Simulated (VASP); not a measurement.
# GdN (P4/nmm) in VASP: single point with PBE+U

Aim: the single point of GdN with PBE+U.

Program: VASP 6.6.1. These are calculated values, not measurements. Logs are shortened: lines on timing, memory, paths and dates and some standing lists are left out, and cuts for length are marked.

## 1. The cell of the first run

The structure is tetragonal, space group P4/nmm (No. 129). Conventional cell: a = 4.325 Å, b = 4.325 Å, c = 3.594 Å, α = 90.00°, β = 90.00°, γ = 90.00°. Within 3.1 Å of Gd (site symmetry 4mm) lie 4 N at 2.33 Å. N (site symmetry -4m2) has 4 Gd at 2.33 Å and 4 N at 3.06 Å within 3.1 Å.

## 2. Single point, PBE+U, collinear spin, antiferromagnetic start

File INCAR:

```
ALGO = Normal
EDIFF = 1E-6
ENCUT = 600
GGA = PE
GGA_COMPAT = False
ISIF = 2
ISMEAR = 0
ISPIN = 2
LASPH = True
LCHARG = True
LDAU = True
LDAUJ = 0 0
LDAUL = 3 -1
LDAUPRINT = 1
LDAUTYPE = 2
LDAUU = 6 0
LELF = True
LMAXMIX = 6
LORBIT = 11
LREAL = False
LVHAR = True
LWAVE = False
MAGMOM = 7 7 -7 -7 0 0 0 0
NBANDS = 60
NELM = 200
PREC = Accurate
SIGMA = 0.05
```

File KPOINTS:

```
k-points
0
Gamma
  3 2 4
```

File POSCAR:

```
GdN
1.0
    4.3247826489      0.0000000000      0.0000000000
    0.0000000000      8.6495652978      0.0000000000
    0.0000000000      0.0000000000      3.5938191369
Gd N
4 4
Direct
    0.5000000000      1.0000000000      0.2439616392
    0.0000000000      0.2500000000      0.7560383608
    0.5000000000      0.5000000000      0.2439616392
    0.0000000000      0.7500000000      0.7560383608
    1.0000000000      0.0000000000      0.0000000000
    0.5000000000      0.2500000000      0.0000000000
    1.0000000000      0.5000000000      0.0000000000
    0.5000000000      0.7500000000      0.0000000000
```

Potentials or basis: VASP PAW PBE potentials, release 64 (Gd, N).

The run is started by

```console
cat potpaw_PBE.64/Gd/POTCAR potpaw_PBE.64/N/POTCAR > POTCAR
mpirun -np 1 vasp_std > vasp.out
```

OUTCAR:

```text
EDIFF = 1E-6
   ENCUT = 600
   GGA = PE
   ISIF = 2
   ISMEAR = 0
   ISPIN = 2
   LASPH = True
   LORBIT = 11
   LREAL = False
   NELM = 200
   PREC = Accurate

 ion  position               nearest neighbor table
   1  0.500  0.000  0.244-   5 2.33   6 2.33   8 2.33   5 2.33   2 3.53   2 3.53   4 3.53   4 3.53

   2  0.000  0.250  0.756-   5 2.33   6 2.33   7 2.33   6 2.33   1 3.53   1 3.53   3 3.53   3 3.53

   3  0.500  0.500  0.244-   6 2.33   7 2.33   8 2.33   7 2.33   2 3.53   2 3.53   4 3.53   4 3.53

   4  0.000  0.750  0.756-   5 2.33   7 2.33   8 2.33   8 2.33   1 3.53   1 3.53   3 3.53   3 3.53

   5  0.000  0.000  0.000-   1 2.33   2 2.33   4 2.33   1 2.33
   6  0.500  0.250  0.000-   1 2.33   2 2.33   3 2.33   2 2.33
   7  0.000  0.500  0.000-   2 2.33   3 2.33   4 2.33   3 2.33
   8  0.500  0.750  0.000-   1 2.33   3 2.33   4 2.33   4 2.33

  LATTYP: Found a simple orthorhombic cell.
 ALAT       =     3.5938191369
 B/A-ratio  =     1.2033946295
 C/A-ratio  =     2.4067892591

  Lattice vectors:

 A1 = (   0.0000000000,   0.0000000000,   3.5938191369)
 A2 = (   4.3247826489,   0.0000000000,   0.0000000000)
 A3 = (   0.0000000000,   8.6495652978,   0.0000000000)

Analysis of symmetry for initial positions (statically):
=====================================================================
 Subroutine PRICEL returns following result:

  LATTYP: Found a simple tetragonal cell.
 ALAT       =     4.3247826489
 C/A-ratio  =     0.8309826016
[... 12 lines left out ...]
 Subroutine GETGRP returns: Found  8 space group operations
 (whereof  4 operations were pure point group operations)
 out of a pool of  8 trial point group operations.

The static configuration has the point symmetry C_2v.
 The point group associated with its full space group is D_2h.

Analysis of symmetry for dynamics (positions and initial velocities):
=====================================================================
 Subroutine PRICEL returns following result:

  LATTYP: Found a simple tetragonal cell.
 ALAT       =     4.3247826489
 C/A-ratio  =     0.8309826016
[... 12 lines left out ...]
 Subroutine GETGRP returns: Found  8 space group operations
 (whereof  4 operations were pure point group operations)
 out of a pool of  8 trial point group operations.

The dynamic configuration has the point symmetry C_2v.
 The point group associated with its full space group is D_2h.

Analysis of structural, dynamic, and magnetic symmetry:
=====================================================================
[... 329 lines left out ...]

  energy without entropy =      -88.01829485  energy(sigma->0) =      -88.01829485

 E-fermi :   3.8818     XC(G=0): -11.0489

 val. band max:        3.6483707762   @ k =   0.3333   0.5000   0.0000
 cond. band min:       4.3222028260   @ k =   0.0000   0.0000   0.0000
 fundamental gap:      0.6738320498
 Fermi energy:         3.8817517145

 spin component 1

 k-point     1 :       0.0000    0.0000    0.0000
  band No.  band energies     occupation
      1     -40.4598      1.00000
      2     -40.4031      1.00000
      3     -37.3286      1.00000
      4     -37.2545      1.00000
      5     -18.1072      1.00000
      6     -17.9966      1.00000
[... 721 lines left out ...]
     57       8.2688      0.00000
     58       8.2904      0.00000
 Fermi energy:         3.8817517145

 spin component 2

 k-point     1 :       0.0000    0.0000    0.0000
  band No.  band energies     occupation
      1     -40.4598      1.00000
      2     -40.4031      1.00000
      3     -37.3286      1.00000
      4     -37.2545      1.00000
      5     -18.1072      1.00000
      6     -17.9966      1.00000
[... 721 lines left out ...]
     57       8.2636      0.00000
     58       8.2737      0.00000
 [bands above 58 left out]

------------------------ aborting loop because EDIFF is reached ----------------------------------------

  FORCE on cell =-STRESS in cart. coord.  units (eV):
  Direction    XX          YY          ZZ          XY          YZ          ZX
  --------------------------------------------------------------------------------------
  -------------------------------------------------------------------------------------
  Total        0.7737425     -0.1466841      0.1236935      0.0000000      0.0002687      0.0000000
  in kB        9.2213027     -1.7481510      1.4741536      0.0000000      0.0032025      0.0000000
  external PRESSURE =       2.9824351 kB  Pullay stress =       0.0000000 kB

 VOLUME and BASIS-vectors are now :
 -----------------------------------------------------------------------------
  energy-cutoff  :      600.00
  volume of cell :      134.44
      direct lattice vectors                 reciprocal lattice vectors
     4.324782649  0.000000000  0.000000000     0.231225493  0.000000000  0.000000000
     0.000000000  8.649565298  0.000000000     0.000000000  0.115612746  0.000000000
     0.000000000  0.000000000  3.593819137     0.000000000  0.000000000  0.278255516

 POSITION                                       TOTAL-FORCE (eV/Angst)
 -----------------------------------------------------------------------------------
      2.16239      0.00000      0.87675         0.000000      0.007969      0.059344
      0.00000      2.16239      2.71707         0.000000     -0.007969     -0.059344
      2.16239      4.32478      0.87675         0.000000      0.007969      0.059344
      0.00000      6.48717      2.71707         0.000000     -0.007969     -0.059344
      0.00000      0.00000      0.00000        -0.000000     -0.008269      0.020110
      2.16239      2.16239      0.00000         0.000000      0.008269     -0.020110
      0.00000      4.32478      0.00000        -0.000000     -0.008269      0.020110
      2.16239      6.48717      0.00000         0.000000      0.008269     -0.020110
 -----------------------------------------------------------------------------------
    total drift:                                0.000000      0.000000      0.000000

  FREE ENERGIE OF THE ION-ELECTRON SYSTEM (eV)
  ---------------------------------------------------
  free  energy   TOTEN  =       -88.0182948471 eV

  energy  without entropy=      -88.0182948471  energy(sigma->0) =      -88.01829485

 total charge

# of ion       s       p       d       f       tot
--------------------------------------------------
    1        2.039   5.630   0.610   6.989  15.268
    2        2.039   5.630   0.610   6.989  15.268
    3        2.039   5.630   0.610   6.989  15.268
    4        2.039   5.630   0.610   6.989  15.268
    5        1.260   2.380   0.000   0.000   3.640
    6        1.260   2.380   0.000   0.000   3.640
    7        1.260   2.380   0.000   0.000   3.640
    8        1.260   2.380   0.000   0.000   3.640
--------------------------------------------------
tot         13.195  32.040   2.440  27.956  75.631

 magnetization (x)

# of ion       s       p       d       f       tot
--------------------------------------------------
    1       -0.004  -0.084   0.064   6.884   6.860
    2       -0.004  -0.084   0.064   6.884   6.860
    3        0.004   0.084  -0.064  -6.884  -6.860
    4        0.004   0.084  -0.064  -6.884  -6.860
    5       -0.003  -0.033   0.000   0.000  -0.037
    6       -0.003  -0.033   0.000   0.000  -0.037
    7        0.003   0.033   0.000   0.000   0.037
    8        0.003   0.033   0.000   0.000   0.037
--------------------------------------------------
tot          0.000   0.000   0.000   0.000   0.000
```

Wall time 14 min (1 thread of Intel Xeon 8259CL, shared host); peak memory 0.45 GiB.

What came out:

| Property | Result |
| --- | --- |
| Free energy | -88.0183 eV |
| Pressure | 0.3 GPa |
| Largest force | 0.060 eV/Å |
| Band gap on the k mesh | 0.67 eV |
| Net moment | 0.00 μB per cell |
| Site moments | Gd +6.86, -6.86 (each value once); N -0.04, +0.04 (each value once) μB |
| Valence electrons inside the program's atomic spheres | Gd 15.27; N 3.64 |

Forces in eV/Å, atoms in the order of the input:
```
Gd   0.000  0.008  0.059
Gd   0.000 -0.008 -0.059
Gd   0.000  0.008  0.059
Gd   0.000 -0.008 -0.059
N    0.000 -0.008  0.020
N    0.000  0.008 -0.020
N    0.000 -0.008  0.020
N    0.000  0.008 -0.020
```

Eigenvalues of the final occupation matrices:
| site | spin | trace | eigenvalues |
| --- | --- | --- | --- |
| site 1 f | 1 | 6.94 | 0.99 0.99 0.99 0.99 0.99 0.99 0.99 |
| site 1 f | 2 | 0.05 | 0.00 0.00 0.00 0.00 0.01 0.01 0.01 |
| site 2 f | 1 | 6.94 | 0.99 0.99 0.99 0.99 0.99 0.99 0.99 |
| site 2 f | 2 | 0.05 | 0.00 0.00 0.00 0.00 0.01 0.01 0.01 |
| site 3 f | 1 | 0.05 | 0.00 0.00 0.00 0.00 0.01 0.01 0.01 |
| site 3 f | 2 | 6.94 | 0.99 0.99 0.99 0.99 0.99 0.99 0.99 |
| site 4 f | 1 | 0.05 | 0.00 0.00 0.00 0.00 0.01 0.01 0.01 |
| site 4 f | 2 | 6.94 | 0.99 0.99 0.99 0.99 0.99 0.99 0.99 |

Caveat: the k points lie up to 0.48 Å⁻¹ apart; the antiferromagnetic order is the one typed at the start, and another may lie lower; spin-orbit coupling is left out, which moves the levels of the heavy elements. A k mesh can miss the band edges.
